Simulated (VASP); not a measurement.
# NiO (Fm-3m) in VASP: single point with PBEsol+U

Aim: the single point of NiO with PBEsol+U.

Everything below comes from runs of VASP 6.6.1. Logs are shortened: lines on timing, memory, paths and dates and some standing lists are left out, and cuts for length are marked.

### 1 The cell of the first run

It takes space group Fm-3m (No. 225, cubic). The conventional cell has a = 4.168 Å, b = 4.168 Å, c = 4.168 Å, α = 90.00°, β = 90.00°, γ = 90.00°. Ni (site symmetry m-3m) has 6 O at 2.08 Å within 2.8 Å. O (site symmetry m-3m) has 6 Ni at 2.08 Å within 2.8 Å.

### 2 Single point, PBEsol+U, collinear spin, ferromagnetic start

Input file INCAR:

```
SYSTEM = NiO
PREC     = Accurate       ! precision mode
ENCUT    = 600            ! plane-wave cutoff, eV
EDIFF    = 1E-6           ! SCF threshold, eV
ISMEAR   = -1             ! smearing method
SIGMA    = 0.001          ! smearing width, eV
LREAL    = .FALSE.        ! projectors in reciprocal space
LASPH    = .TRUE.         ! aspherical terms in the spheres
NELM     = 200            ! most SCF steps
ALGO     = Normal         ! electronic algorithm
ISIF     = 2              ! what is computed and relaxed
LWAVE    = .FALSE.        ! write WAVECAR
LCHARG   = .TRUE.         ! write CHGCAR
ISPIN    = 2              ! spin polarisation
MAGMOM   = 2 0            ! initial moments
LORBIT   = 11             ! projections on sites
LMAXMIX  = 4              ! l up to which the mixer works
LDAU     = .TRUE.         ! DFT+U
LDAUTYPE = 2            
LDAUL    = 2 -1           ! shell
LDAUU    = 6.2 0          ! U, eV
LDAUJ    = 0 0          
LDAUPRINT= 1            
GGA      = PS             ! functional
LELF     = .TRUE.         ! ELF
LVHAR    = .TRUE.       
NBANDS   = 19             ! bands
GGA_COMPAT= .FALSE.
```

Input file KPOINTS:

```
Automatic mesh
0
G
  8 8 8
  0 0 0
```

Input file POSCAR:

```
NiO
1.0
    0.0000000000      2.0842000000      2.0842000000
    2.0842000000      0.0000000000      2.0842000000
    2.0842000000      2.0842000000      0.0000000000
Ni O
1 1
Direct
    0.5000000000      0.5000000000      0.5000000000
    0.0000000000      0.0000000000      0.0000000000
```

Potentials or basis: VASP PAW PBE potentials, release 64 (Ni, O).

On the command line:

```
> cat potpaw_PBE.64/Ni/POTCAR potpaw_PBE.64/O/POTCAR > POTCAR
> mpirun -np 1 vasp_std > vasp.out
```

OUTCAR:

```text
SYSTEM = NiO
   PREC = Accurate
   ENCUT = 600
   EDIFF = 1E-6
   ISMEAR = -1
   LREAL = .FALSE.
   LASPH = .TRUE.
   NELM = 200
   ISIF = 2
   ISPIN = 2
   LORBIT = 11
   GGA = PS

 ion  position               nearest neighbor table
   1  0.500  0.500  0.500-   2 2.08   2 2.08   2 2.08   2 2.08   2 2.08   2 2.08
   2  0.000  0.000  0.000-   1 2.08   1 2.08   1 2.08   1 2.08   1 2.08   1 2.08

  LATTYP: Found a face centered cubic cell.
 ALAT       =     4.1684000000

  Lattice vectors:

 A1 = (   0.0000000000,   2.0842000000,   2.0842000000)
 A2 = (   2.0842000000,   0.0000000000,   2.0842000000)
 A3 = (   2.0842000000,   2.0842000000,   0.0000000000)

Analysis of symmetry for initial positions (statically):
=====================================================================
 Subroutine PRICEL returns:
 Original cell was already a primitive cell.

 Routine SETGRP: Setting up the symmetry group for a
 face centered cubic supercell.

 Subroutine GETGRP returns: Found 48 space group operations
 (whereof 48 operations were pure point group operations)
 out of a pool of 48 trial point group operations.

The static configuration has the point symmetry O_h .

Analysis of symmetry for dynamics (positions and initial velocities):
=====================================================================
 Subroutine PRICEL returns:
 Original cell was already a primitive cell.

 Routine SETGRP: Setting up the symmetry group for a
 face centered cubic supercell.

 Subroutine GETGRP returns: Found 48 space group operations
 (whereof 48 operations were pure point group operations)
 out of a pool of 48 trial point group operations.

The dynamic configuration has the point symmetry O_h .

Analysis of structural, dynamic, and magnetic symmetry:
=====================================================================
[... 174 lines left out ...]
  o =  0.1470  v =  0.0000  0.0000  0.0000  0.0000  0.0000  0.0000 -0.0000 -1.0000 -0.0000  0.0060      0.0000  0.0000  0.0000  0.0000  0.0000  0.0000  0.0000  0.0000  0.0000  0.0000
  o =  0.9820  v =  0.0000  0.0000  0.0000  0.0000  0.0000  0.0000  0.5108  0.0000  0.8597 -0.0000      0.0000  0.0000  0.0000  0.0000  0.0000  0.0000  0.0000  0.0000  0.0000  0.0000
  o =  0.9820  v =  0.0000  0.0000  0.0000  0.0000  0.0000  0.0000  0.8597  0.0000 -0.5108 -0.0000      0.0000  0.0000  0.0000  0.0000  0.0000  0.0000  0.0000  0.0000  0.0000  0.0000
  o =  0.9820  v =  0.0000  0.0000  0.0000  0.0000  0.0000  1.0000  0.0000  0.0000  0.0000  0.0000      0.0000  0.0000  0.0000  0.0000  0.0000  0.0000  0.0000  0.0000  0.0000  0.0000
  o =  0.9837  v =  0.0000 -0.9977  0.0000 -0.0678 -0.0000  0.0000  0.0000  0.0000  0.0000  0.0000      0.0000  0.0000  0.0000  0.0000  0.0000  0.0000  0.0000  0.0000  0.0000  0.0000
  o =  0.9837  v =  0.0000 -0.0678 -0.0000  0.9977 -0.0000  0.0000  0.0000  0.0000  0.0000  0.0000      0.0000  0.0000  0.0000  0.0000  0.0000  0.0000  0.0000  0.0000  0.0000  0.0000
  o =  0.9837  v =  1.0000  0.0000  0.0000  0.0000  0.0000  0.0000  0.0000  0.0000  0.0000  0.0000      0.0000  0.0000  0.0000  0.0000  0.0000  0.0000  0.0000  0.0000  0.0000  0.0000
  o =  1.0398  v =  0.0000  0.0000  1.0000  0.0000 -0.0029  0.0000  0.0000  0.0000  0.0000  0.0000      0.0000  0.0000  0.0000  0.0000  0.0000  0.0000  0.0000  0.0000  0.0000  0.0000
  o =  1.0398  v =  0.0000  0.0000 -0.0029 -0.0000 -1.0000  0.0000  0.0000  0.0000  0.0000  0.0000      0.0000  0.0000  0.0000  0.0000  0.0000  0.0000  0.0000  0.0000  0.0000  0.0000

 number of electron      16.0000000 magnetization       2.0000000

 Free energy of the ion-electron system (eV)
  ---------------------------------------------------
  ext. energy  EPLUGINS =         0.00000000
  ---------------------------------------------------
  free energy    TOTEN  =       -10.98434356 eV

  energy without entropy =      -10.98434356  energy(sigma->0) =      -10.98434356

 E-fermi :   6.8385     XC(G=0): -12.9445

 val. band max:        6.7365071792   @ k =   0.5000   0.0000   0.0000
 cond. band min:       9.0208702743   @ k =   0.0000   0.0000   0.0000
 fundamental gap:      2.2843630951
 Fermi energy:         6.8384534747

 spin component 1

 k-point     1 :       0.0000    0.0000    0.0000
  band No.  band energies     occupation
      1     -12.1816      1.00000
      2       0.6660      1.00000
      3       0.6661      1.00000
      4       1.7414      1.00000
      5       1.7414      1.00000
      6       1.7414      1.00000
[... 1049 lines left out ...]
     18      39.0074      0.00000
     19      40.0924      0.00000

 [... further k-points ...]

------------------------ aborting loop because EDIFF is reached ----------------------------------------

  FORCE on cell =-STRESS in cart. coord.  units (eV):
  Direction    XX          YY          ZZ          XY          YZ          ZX
  --------------------------------------------------------------------------------------
  -------------------------------------------------------------------------------------
  Total       -0.7585441     -0.7585441     -0.7585441      0.0000000      0.0000000      0.0000000
  in kB      -67.1186576    -67.1186576    -67.1186576      0.0000000      0.0000000      0.0000000
  external PRESSURE =     -67.1186576 kB  Pullay stress =       0.0000000 kB

 VOLUME and BASIS-vectors are now :
 -----------------------------------------------------------------------------
  energy-cutoff  :      600.00
  volume of cell :       18.11
      direct lattice vectors                 reciprocal lattice vectors
     0.000000000  2.084200000  2.084200000    -0.239900202  0.239900202  0.239900202
     2.084200000  0.000000000  2.084200000     0.239900202 -0.239900202  0.239900202
     2.084200000  2.084200000  0.000000000     0.239900202  0.239900202 -0.239900202

 POSITION                                       TOTAL-FORCE (eV/Angst)
 -----------------------------------------------------------------------------------
      2.08420      2.08420      2.08420         0.000000     -0.000000      0.000000
      0.00000      0.00000      0.00000         0.000000      0.000000      0.000000
 -----------------------------------------------------------------------------------
    total drift:                                0.000000     -0.000000      0.000000

  FREE ENERGIE OF THE ION-ELECTRON SYSTEM (eV)
  ---------------------------------------------------
  free  energy   TOTEN  =       -10.9843435623 eV

  energy  without entropy=      -10.9843435623  energy(sigma->0) =      -10.98434356

 total charge

# of ion       s       p       d       tot
------------------------------------------
    1        0.350   0.436   8.242   9.028
    2        1.538   3.463   0.000   5.001
--------------------------------------------------
tot          1.888   3.900   8.242  14.029

 magnetization (x)

# of ion       s       p       d       tot
------------------------------------------
    1        0.011   0.014   1.788   1.812
    2        0.018   0.163   0.000   0.182
--------------------------------------------------
tot          0.029   0.177   1.788   1.994
```

OSZICAR:

```text
N       E                     dE             d eps       ncg     rms          rms(c)
DAV:   1     0.834606608799E+02    0.83461E+02   -0.82821E+03  2340   0.125E+03
DAV:   2    -0.503921470589E+01   -0.88500E+02   -0.76233E+02  2270   0.238E+02
DAV:   3    -0.105203345078E+02   -0.54811E+01   -0.53118E+01  2479   0.578E+01
DAV:   4    -0.105669746474E+02   -0.46640E-01   -0.46530E-01  2405   0.519E+00
DAV:   5    -0.105673976132E+02   -0.42297E-03   -0.42294E-03  2457   0.510E-01    0.160E+01
DAV:   6    -0.106933791997E+02   -0.12598E+00   -0.13740E+01  2401   0.680E+01    0.192E+01
DAV:   7    -0.106688167041E+02    0.24562E-01   -0.11580E+00  2434   0.256E+01    0.943E+00
DAV:   8    -0.108807275822E+02   -0.21191E+00   -0.17683E-01  2628   0.436E+00    0.578E+00
DAV:   9    -0.109776923247E+02   -0.96965E-01   -0.56158E-02  2570   0.670E+00    0.513E-01
DAV:  10    -0.109837730167E+02   -0.60807E-02   -0.24418E-02  2717   0.194E+00    0.515E-01
DAV:  11    -0.109838219082E+02   -0.48891E-04   -0.25933E-03  2676   0.910E-01    0.149E-01
DAV:  12    -0.109842721343E+02   -0.45023E-03   -0.27603E-04  2322   0.519E-01    0.437E-02
DAV:  13    -0.109843386094E+02   -0.66475E-04   -0.10094E-04  2918   0.167E-01    0.178E-02
DAV:  14    -0.109843434229E+02   -0.48134E-05   -0.24081E-05  2586   0.469E-02    0.739E-03
DAV:  15    -0.109843435623E+02   -0.13948E-06   -0.10297E-06  1761   0.132E-02
   1 F= -.10984344E+02 E0= -.10984344E+02  d E =0.000000E+00  mag=     2.0000
```

stdout:

```text
POSCAR found type information on POSCAR NiO
 POSCAR found :  2 types and       2 ions
 scaLAPACK will be used
 -----------------------------------------------------------------------------
|                                                                             |
|                                                                             |
|     You enforced a specific xc type in the INCAR file but a different       |
|     I HOPE YOU KNOW WHAT YOU ARE DOING!                                     |
|                                                                             |
 -----------------------------------------------------------------------------

 LDA part: xc-table for (Slater+PW92), standard interpolation
 POSCAR, INCAR and KPOINTS ok, starting setup
 FFT: planning ... GRIDC
 FFT: planning ... GRID_SOFT
 FFT: planning ... GRID
 WAVECAR not read
 entering main loop
```

Run time: 18 s. Hardware: 1 thread of Intel Xeon 8481C, shared host; peak memory 0.16 GiB.

What came out:

```yaml
Free_energy: -10.9843 eV
Pressure: -6.7 GPa
Band_gap_on_the_k_mesh: 2.28 eV (least direct gap 3.17 eV)
Net_moment: 2.00 μB per cell
Site_moments: Ni +1.81; O +0.18 μB
Valence_electrons_inside_the_program's_atomic_spheres: Ni 9.03; O 5.00
```

Levels at points of the mesh, in eV from the valence-band top:
Spin up:
```csv
k point,band 6,band 7,band 8,band 9,band 10,band 11,band 12,band 13
"(0.00, 0.00, 0.00)",-5.00,-1.49,-1.49,-1.49,2.68,17.77,17.77,17.77
"(0.50, 0.00, 0.00)",-4.46,-3.09,0.00,0.00,6.60,11.11,14.90,14.90
"(0.50, 0.50, 0.00)",-4.13,-4.13,-2.89,-2.89,7.00,11.34,11.84,17.69
```
Spin down:
```
           k point  band 3  band 4  band 5  band 6  band 7  band 8  band 9  band 10  band 11  band 12
(0.00, 0.00, 0.00)   -3.91   -3.91   -1.11   -1.11   -1.11    2.28    2.28     3.04    18.08    18.08
(0.50, 0.00, 0.00)   -4.01   -4.01   -2.10   -2.00   -2.00    4.72    4.72     6.79    11.59    15.29
(0.50, 0.50, 0.00)   -4.70   -2.95   -2.95   -2.54   -2.54    2.74    3.23     7.63    11.69    12.13
```

Eigenvalues of the final occupation matrices:
```
    site  spin  trace               eigenvalues
site 1 d     1   5.03  0.98 0.98 0.98 1.04 1.04
site 1 d     2   3.24  0.15 0.15 0.98 0.98 0.98
```

Caveat: the cell stands under tension; the PAW data sets were made with another functional, which shifts forces and pressure a little; a cell with one magnetic atom can't hold antiferromagnetic order, which such compounds often take. A k mesh can miss the band edges.
